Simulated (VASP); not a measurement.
# CdH2O2 (P3m1) in VASP: notebook, part 2 of 2

VASP 6.6.1.

### 4 Single point, PBEsol (strain +0.0200 x Voigt [0, 0, 1, 0, 0, 0])

Input file INCAR:

```
SYSTEM = CdH2O2
PREC = Accurate
ENCUT = 520
EDIFF = 1E-6
ISMEAR = 0
SIGMA = 0.05
LREAL = .FALSE.
LASPH = .TRUE.
NELM = 100
ALGO = Normal
ISIF = 2
LWAVE = .FALSE.
LCHARG = .FALSE.
GGA = PS
NBANDS = 21
```

Input file KPOINTS:

```
regular mesh
0
G
  9 9 6
  0 0 0
```

Input file POSCAR:

```
CdH2O2
1.0
    3.8398216553      0.0000000000      0.0000000000
   -1.9199108277      3.3253830995      0.0000000000
    0.0000000000      0.0000000000      4.5302208600
Cd H O
1 2 2
Direct
    0.3333333333      0.6666666667      0.9873000000
    0.0000000000      0.0000000000      0.0080770000
    0.6666666667      0.3333333333      0.4318850000
    0.0000000000      0.0000000000      0.7861940000
    0.6666666667      0.3333333333      0.2118940000
```

Potentials or basis: VASP PAW PBE potentials, release 64 (Cd, H, O).

On the command line:

```sh
$ cat potpaw_PBE.64/Cd/POTCAR potpaw_PBE.64/H/POTCAR potpaw_PBE.64/O/POTCAR > POTCAR
$ mpirun -np 1 vasp_std > vasp.out
```

OUTCAR:

```text
SYSTEM = CdH2O2
   PREC = Accurate
   ENCUT = 520
   EDIFF = 1E-6
   ISMEAR = 0
   LREAL = .FALSE.
   LASPH = .TRUE.
   NELM = 100
   ISIF = 2
   GGA = PS

 ion  position               nearest neighbor table
   1  0.333  0.667  0.987-   2 2.22   2 2.22   2 2.22   4 2.40   4 2.40   4 2.40   5 2.44   5 2.44
                             5 2.44
   2  0.000  0.000  0.008-   4 1.01   1 2.22   1 2.22   1 2.22
   3  0.667  0.333  0.432-   5 1.00
   4  0.000  0.000  0.786-   2 1.01   1 2.40   1 2.40   1 2.40
   5  0.667  0.333  0.212-   3 1.00   1 2.44   1 2.44   1 2.44

  LATTYP: Found a hexagonal cell.
 ALAT       =     3.8398216553
 C/A-ratio  =     1.1797998102

  Lattice vectors:

 A1 = (   3.8398216553,   0.0000000000,   0.0000000000)
 A2 = (  -1.9199108277,   3.3253830995,   0.0000000000)
 A3 = (   0.0000000000,   0.0000000000,   4.5302208600)

Analysis of symmetry for initial positions (statically):
=====================================================================
 Subroutine PRICEL returns:
 Original cell was already a primitive cell.

 Routine SETGRP: Setting up the symmetry group for a
 hexagonal supercell.

 Subroutine GETGRP returns: Found  6 space group operations
 (whereof  6 operations were pure point group operations)
 out of a pool of 24 trial point group operations.

The static configuration has the point symmetry C_3v.

Analysis of symmetry for dynamics (positions and initial velocities):
=====================================================================
 Subroutine PRICEL returns:
 Original cell was already a primitive cell.

 Routine SETGRP: Setting up the symmetry group for a
 hexagonal supercell.

 Subroutine GETGRP returns: Found  6 space group operations
 (whereof  6 operations were pure point group operations)
 out of a pool of 24 trial point group operations.

The dynamic configuration has the point symmetry C_3v.

 Subroutine INISYM returns: Found  6 space group operations
 (whereof  6 operations are pure point group operations),
 and found     1 'primitive' translations

----------------------------------------------------------------------------------------

                                     Primitive cell

  volume of cell :      57.8458

  direct lattice vectors                    reciprocal lattice vectors
     3.839821655  0.000000000  0.000000000     0.260428762  0.150358616  0.000000000
    -1.919910828  3.325383100  0.000000000     0.000000000  0.300717232  0.000000000
     0.000000000  0.000000000  4.530220860     0.000000000  0.000000000  0.220739790

  length of vectors
     3.839821655  3.839821655  4.530220860     0.300717232  0.300717232  0.220739790

  position of ions in fractional coordinates (direct lattice)
     0.333333333  0.666666667  0.987300000
     0.000000000  0.000000000  0.008077000
     0.666666667  0.333333333  0.431885000
     0.000000000  0.000000000  0.786194000
     0.666666667  0.333333333  0.211894000

  ion indices of the primitive-cell ions
   primitive index   ion index
                 1           1
                 2           2
                 3           3
                 4           4
                 5           5

----------------------------------------------------------------------------------------

 KPOINTS: regular mesh

Automatic generation of k-mesh.
 Grid dimensions read from file:
 generate k-points for:    9    9    6

 Generating k-lattice:

  Cartesian coordinates                     Fractional coordinates (reciprocal lattice)
     0.028936529  0.016706513  0.000000000     0.111111111  0.000000000  0.000000000
     0.000000000  0.033413026  0.000000000     0.000000000  0.111111111  0.000000000
     0.000000000  0.000000000  0.036789965     0.000000000  0.000000000  0.166666667

  Length of vectors
     0.033413026  0.033413026  0.036789965

  Shift w.r.t. Gamma in fractional coordinates (k-lattice)
     0.000000000  0.000000000  0.000000000

 Subroutine IBZKPT returns following result:
 ===========================================

 Found     62 irreducible k-points:

 Following reciprocal coordinates:
            Coordinates               Weight
  0.000000  0.000000  0.000000      1.000000
  0.111111  0.000000  0.000000      6.000000
  0.222222  0.000000  0.000000      6.000000
  0.333333  0.000000  0.000000      6.000000
  0.444444  0.000000  0.000000      6.000000
  0.111111  0.111111  0.000000      6.000000
[... 16 lines left out ...]
  0.222222  0.111111  0.166667     12.000000
 -0.111111  0.333333  0.166667     12.000000
 [... further k-points ...]
   k-points           NKPTS =     62   k-points in BZ     NKDIM =     62   number of bands    NBANDS=     21
   number of dos      NEDOS =    301   number of ions     NIONS =      5
   total plane-waves  NPLWV =  32400
   dimension x,y,z NGX =    30 NGY =   30 NGZ =   36
   dimension x,y,z NGXF=    60 NGYF=   60 NGZF=   72
   ions per type =               1   2   2
   NGX,Y,Z   is equivalent  to a cutoff of  12.99, 12.99, 13.21 a.u.
   NGXF,Y,Z  is equivalent  to a cutoff of  25.98, 25.98, 26.42 a.u.
 SYSTEM =  CdH2O2
   PREC   = accura    normal or accurate (medium, high low for compatibility)
   ISTART =      0    job   : 0-new  1-cont  2-samecut
   ICHARG =      2    charge: 1-file 2-atom 10-const
   ISPIN  =      1    spin polarized calculation?
   LNONCOLLINEAR =      F non collinear calculations
   LSORBIT =      F    spin-orbit coupling
   LASPH  =      T    aspherical Exc in radial PAW
   ENCUT  =  520.0 eV  38.22 Ry    6.18 a.u.   7.14  7.14  8.42*2*pi/ulx,y,z
   NELM   =    100;   NELMIN=  2; NELMDL= -5     # of ELM steps
   EDIFF  = 0.1E-05   stopping-criterion for ELM
   LREAL  =      F    real-space projection
   EDIFFG = 0.1E-04   stopping-criterion for IOM
   NSW    =      0    number of steps for IOM
   IBRION =     -1    ionic relax: 0-MD 1-quasi-New 2-CG
   NFREE  =      0    steps in history (QN), initial steepest desc. (CG)
   ISIF   =      2    stress and relaxation
   ISYM   =      2    0-nonsym 1-usesym 2-fastsym
   POTIM  = 0.5000    time-step for ionic-motion
   TEBEG  =    0.0;   TEEND  =   0.0 temperature during run
   PSTRESS=    0.0 pullay stress
   NELECT =      26.0000    total number of electrons
   NUPDOWN=      -1.0000    fix difference up-down
   EMIN   =  10.00;   EMAX   =-10.00  energy-range for DOS
   EFERMI =   0.00;   METHOD = LEGACY
   ISMEAR =     0;   SIGMA  =   0.05  broadening in eV -4-tet -1-fermi 0-gaus
   EFERMI_NEDOS =   21; number of points for ismear=-14 and -15
   IALGO  =     38    algorithm
   IMIX   =      4    mixing-type and parameters
     AMIX     =   0.40;   BMIX     =  1.00
     AMIX_MAG =   1.60;   BMIX_MAG =  1.00
  volume/ion in A,a.u.               =      11.57        78.07
  Fermi-wavevector in a.u.,A,eV,Ry     =   1.254032  2.369777 21.396467  1.572596
  Thomas-Fermi vector in A             =   2.387856
   LORBIT       =      0    0 simple, 1 ext, 2 COOP (PROOUT), +10 PAW based schemes
   GGA     = PS    functional components
   LHFCALC =     F    Hartree Fock is set to
   AEXX    =    0.0000 exact exchange contribution
   IVDW    =     0    specifies the selected vdW correction
   LEPSILON=     F    determine dielectric tensor
   LRPA    =     F    only Hartree local field effects (RPA)
 non-spin polarized calculation
 Gauss-broadening in eV      SIGMA  =   0.05
  energy-cutoff  :      520.00
  volume of cell :       57.85
 maximum number of plane-waves:      1576
 NGX is ok and might be reduce to    30

 number of electron      26.0000003 magnetization

 Free energy of the ion-electron system (eV)
  ---------------------------------------------------
  ext. energy  EPLUGINS =         0.00000000
  ---------------------------------------------------
  free energy    TOTEN  =       -22.49222014 eV

  energy without entropy =      -22.49222014  energy(sigma->0) =      -22.49222014

 E-fermi :  -0.8436     XC(G=0):  -9.3535

 val. band max:       -1.1034460024   @ k =   0.4444   0.0000   0.0000
 cond. band min:       0.0176940859   @ k =   0.0000   0.0000   0.0000
 fundamental gap:      1.1211400884
 Fermi energy:        -0.8435570414

 k-point     1 :       0.0000    0.0000    0.0000
  band No.  band energies     occupation
      1     -19.1668      2.00000
      2     -18.1415      2.00000
      3      -8.0143      2.00000
      4      -7.8244      2.00000
      5      -7.8244      2.00000
      6      -7.2404      2.00000
[... 550 lines left out ...]
      5      -7.5618      2.00000
      6      -7.2633      2.00000
[... 13 lines left out ...]
     20      12.5418      0.00000
     21      13.2797      0.00000

 [... further k-points ...]
[... 5 lines left out ...]
  --------------------------------------------------------------------------------------
  -------------------------------------------------------------------------------------
  Total       -1.9505315     -1.9505315     -2.3162119      0.0000000      0.0000000      0.0000000
  in kB      -54.0245841    -54.0245841    -64.1529688      0.0000000      0.0000000      0.0000000
  external PRESSURE =     -57.4007124 kB  Pullay stress =       0.0000000 kB

 VOLUME and BASIS-vectors are now :
 -----------------------------------------------------------------------------
  energy-cutoff  :      520.00
  volume of cell :       57.85
      direct lattice vectors                 reciprocal lattice vectors
     3.839821655  0.000000000  0.000000000     0.260428762  0.150358616  0.000000000
    -1.919910828  3.325383100  0.000000000     0.000000000  0.300717232  0.000000000
     0.000000000  0.000000000  4.530220860     0.000000000  0.000000000  0.220739790

 POSITION                                       TOTAL-FORCE (eV/Angst)
 -----------------------------------------------------------------------------------
     -0.00000      2.21692      4.47269         0.000000     -0.000000     -0.024568
      0.00000      0.00000      0.03659        -0.000000      0.000000     -0.482302
      1.91991      1.10846      1.95653        -0.000000      0.000000     -0.700895
      0.00000      0.00000      3.56163        -0.000000      0.000000      0.967851
      1.91991      1.10846      0.95993        -0.000000      0.000000      0.239914
 -----------------------------------------------------------------------------------
    total drift:                               -0.000000      0.000000      0.000495

  FREE ENERGIE OF THE ION-ELECTRON SYSTEM (eV)
  ---------------------------------------------------
  free  energy   TOTEN  =       -22.4922201440 eV

  energy  without entropy=      -22.4922201440  energy(sigma->0) =      -22.49222014
```

stdout:

```text
POSCAR found type information on POSCAR CdH O
 POSCAR found :  3 types and       5 ions
 scaLAPACK will be used
 -----------------------------------------------------------------------------
|                                                                             |
|                                                                             |
|     You enforced a specific xc type in the INCAR file but a different       |
|     I HOPE YOU KNOW WHAT YOU ARE DOING!                                     |
|                                                                             |
 -----------------------------------------------------------------------------

 LDA part: xc-table for (Slater+PW92), standard interpolation
 POSCAR, INCAR and KPOINTS ok, starting setup
 FFT: planning ... GRIDC
 FFT: planning ... GRID_SOFT
 FFT: planning ... GRID
 WAVECAR not read
 entering main loop
```

Wall time 30 s (1 thread of Intel Xeon 8481C, shared host); peak memory 0.23 GiB.

Results:

| Item | Value |
| --- | --- |
| Free energy | -22.4922 eV |
| Pressure | -5.7 GPa |
| Largest force | 0.968 eV/Å |
| Band gap on the k mesh | 1.12 eV (least direct gap 1.61 eV) |

Forces in eV/Å, atoms in the order of the input:
```
Cd   0.000  0.000 -0.025
H    0.000  0.000 -0.482
H    0.000  0.000 -0.701
O    0.000  0.000  0.968
O    0.000  0.000  0.240
```

Caveat: the cell differs from its parent crystal (strain +0.0200 x Voigt [0, 0, 1, 0, 0, 0]); the cell stands under tension; the PAW data sets were made with another functional, which shifts forces and pressure a little.

### 5 Single point, PBEsol (strain -0.0400 x Voigt [0, 0, 1, 0, 0, 0])

Input file INCAR:

```
SYSTEM = CdH2O2
  PREC = Accurate
  ENCUT = 520
  EDIFF = 1E-7
  ISMEAR = 0
  SIGMA = 0.05
  LREAL = .FALSE.
  LASPH = .TRUE.
  NELM = 80
  ALGO = Normal
  ISIF = 2
  LWAVE = .FALSE.
  LCHARG = .FALSE.
  GGA = PS
  NBANDS = 21
```

KPOINTS is that of step 4.

POSCAR: that of step 4 with these lines changed.

```diff
@@ -4,3 +4,3 @@
    -1.9199108277      3.3253830995      0.0000000000
-    0.0000000000      0.0000000000      4.5302208600
+    0.0000000000      0.0000000000      4.2637372800
 Cd H O
```

On the command line:

```sh
$ cat potpaw_PBE.64/Cd/POTCAR potpaw_PBE.64/H/POTCAR potpaw_PBE.64/O/POTCAR > POTCAR
$ mpirun -np 1 vasp_std > vasp.out
```

It took 49 s on 1 thread of Intel Xeon 8481C, shared host; peak memory 0.22 GiB.

It converged, with:

```
Free energy            : -22.4474 eV
Pressure               : 1.0 GPa
Largest force          : 2.489 eV/Å
Band gap on the k mesh : 1.13 eV (least direct gap 1.73 eV)
```

Forces in eV/Å, atoms in the order of the input:
```
Cd   0.000  0.000 -0.083
H    0.000  0.000  2.203
H    0.000  0.000  2.324
O    0.000  0.000 -1.956
O    0.000  0.000 -2.489
```

Stress tensor (GPa, compression positive):
```
-4.14  0.00  0.00
 0.00 -4.14  0.00
 0.00  0.00 11.37
```

Levels at points of the mesh, in eV from the valence-band top:
```
           k point  band 9  band 10  band 11  band 12  band 13  band 14  band 15  band 16  band 17  band 18
(0.00, 0.00, 0.00)   -3.95    -1.02    -1.02    -0.61    -0.61     1.13     6.27    10.54    10.69    10.69
(0.00, 0.00, 0.50)   -4.65    -1.16    -1.16    -0.42    -0.42     3.15     4.66    10.77    10.77    11.09
```

Caveat: the cell differs from its parent crystal (strain -0.0400 x Voigt [0, 0, 1, 0, 0, 0]); the stress differs along the axes, from -4 to 11 GPa; the PAW data sets were made with another functional, which shifts forces and pressure a little. A k mesh can miss the band edges.

### 6 Single point, PBEsol (strain -0.0300 x Voigt [0, 0, 1, 0, 0, 0])

Input file INCAR:

```
PREC = Accurate
ENCUT = 520
EDIFF = 1E-6
ISMEAR = 0
SIGMA = 0.05
LREAL = F
LASPH = T
NELM = 80
ALGO = Normal
ISIF = 2
LWAVE = F
LCHARG = T
GGA = PS
LELF = T
LVHAR = T
NBANDS = 21
```

Input file KPOINTS:

```
regular mesh
0
Gamma
  9 9 6
```

POSCAR: that of step 5 with these lines changed.

```diff
@@ -4,3 +4,3 @@
    -1.9199108277      3.3253830995      0.0000000000
-    0.0000000000      0.0000000000      4.2637372800
+    0.0000000000      0.0000000000      4.3081512100
 Cd H O
```

Potentials or basis: VASP PAW PBE potentials, release 64 (Cd, H, O).

On the command line:

```sh
$ cat potpaw_PBE.64/Cd/POTCAR potpaw_PBE.64/H/POTCAR potpaw_PBE.64/O/POTCAR > POTCAR
$ mpirun -np 1 vasp_std > vasp.out
```

Wall time 59 s (1 thread of Intel Xeon 8481C, shared host); peak memory 0.22 GiB.

Results (log left out):

```yaml
Free_energy: -22.4823 eV
Pressure: -0.3 GPa
Largest_force: 1.942 eV/Å
Band_gap_on_the_k_mesh: 1.13 eV (least direct gap 1.71 eV)
```

Forces in eV/Å, atoms in the order of the input:
```
Cd   0.000  0.000 -0.072
H    0.000  0.000  1.666
H    0.000  0.000  1.727
O    0.000  0.000 -1.379
O    0.000  0.000 -1.942
```

Stress tensor (GPa, compression positive):
```
-4.38  0.00  0.00
 0.00 -4.38  0.00
 0.00  0.00  7.88
```

Levels at points of the mesh, in eV from the valence-band top:
```
           k point  band 10  band 11  band 12  band 13  band 14  band 15  band 16  band 17
(0.00, 0.00, 0.00)    -1.00    -1.00    -0.59    -0.59     1.13     6.22    10.41    10.70
(0.00, 0.00, 0.50)    -1.13    -1.13    -0.41    -0.41     3.10     4.67    10.77    10.77
```

Caveat: the cell differs from its parent crystal (strain -0.0300 x Voigt [0, 0, 1, 0, 0, 0]); the stress differs along the axes, from -4 to 8 GPa; the PAW data sets were made with another functional, which shifts forces and pressure a little. A k mesh can miss the band edges.

### 7 Overview

| cell | gap on the mesh (eV) | pressure (GPa) | largest force (eV/Å) |
| --- | --- | --- | --- |
| a = 3.840, b = 3.840, c = 4.575 Å, angles 90.0, 90.0, 120.0°, 5 atoms | 1.12 | -6.6 | 1.35 |
| a = 3.840, b = 3.840, c = 4.397 Å, angles 90.0, 90.0, 120.0°, 5 atoms | 1.13 | -2.7 | 0.97 |
| a = 3.840, b = 3.840, c = 4.530 Å, angles 90.0, 90.0, 120.0°, 5 atoms | 1.12 | -5.7 | 0.97 |
| a = 3.840, b = 3.840, c = 4.264 Å, angles 90.0, 90.0, 120.0°, 5 atoms | 1.13 | 1.0 | 2.49 |
| a = 3.840, b = 3.840, c = 4.308 Å, angles 90.0, 90.0, 120.0°, 5 atoms | 1.13 | -0.3 | 1.94 |

Alike in all rows: task single point; level PBEsol; potentials or basis VASP PAW PBE potentials, release 64 (Cd, H, O); no spin polarisation; k mesh 9 × 9 × 6; cutoff (eV) 520; smearing gaussian 0.05 eV.

Caveats: the PAW data sets were made with another functional, which shifts forces and pressure a little; the cell stands under tension (at least some runs); the stress differs along the axes, from -5 to 2 GPa (at least some runs); the stress differs along the axes, from -4 to 11 GPa (at least some runs); the stress differs along the axes, from -4 to 8 GPa (at least some runs).

Absolute energies hang on the potentials; compare differences alone.
